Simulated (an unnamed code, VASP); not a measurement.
# Two plane-wave programs on TaAs

```xyz
4
Lattice="-1.7030 1.7030 5.7541 1.7030 -1.7030 5.7541 1.7030 1.7030 -5.7541" Properties=species:S:1:pos:R:3 pbc="T T T"
Ta    1.7030    0.0000    5.7577
Ta    0.0000    0.0000    8.6347
As    1.7030    0.0000    0.9469
As    0.0000    0.0000    3.8240
```

Alike in both runs: functional LDA; k mesh 18 × 18 × 18; occupations fermi-dirac, width 0.15 eV; no spin polarisation.

The unnamed code relaxed the structure, and its values are those at the end. VASP's run is a single point on that final structure, the one shown.

```csv
,VASP,unnamed code
version,VASP 6.6.1,unnamed code
potentials or method,"VASP PAW LDA potentials, release 64 (Ta_pv, As)","scalar-relativistic, plane waves, PAW"
plane-wave cutoff (eV),520,420
valence electrons in the cell,32,56
```

```tsv
	VASP	unnamed code	unnamed code less VASP
gap on the k mesh at the Fermi level (eV)	none	none	-
pressure (GPa)	1.2	0.0	-1.17
rms of the force components (eV/Å)	0.003	0.000	-0.0034
```

LDA's correlation is that of Perdew and Zunger in VASP and of Perdew and Wang (1992) in the unnamed code. A gap of «none» marks a metal or a gap that the smearing closes. VASP's potentials hold 32 valence electrons a cell and the unnamed code's 56, so a difference there can come from the potentials and not from the codes.

Spin-orbit coupling is off throughout.

Run times:

|  | unnamed code | VASP |
| --- | --- | --- |
| wall time | 159 s | not given |
| run on | 4 threads | 1 core |
| processor | Intel Xeon Platinum 8488C (Sapphire Rapids) | virtual AMD Turin |
| launch command | `dft run input.yaml --threads 4 --pin off --max-ram 10240MiB --backend cpu --events-out ev --progress --plain --runs-dir out` | `mpirun -np 1 vasp_std > vasp.out` |

Each time is that of a single run on a host shared with other jobs, which can slow it. The unnamed code's time covers its whole relaxation, of 4 steps. The unnamed code was a development build.
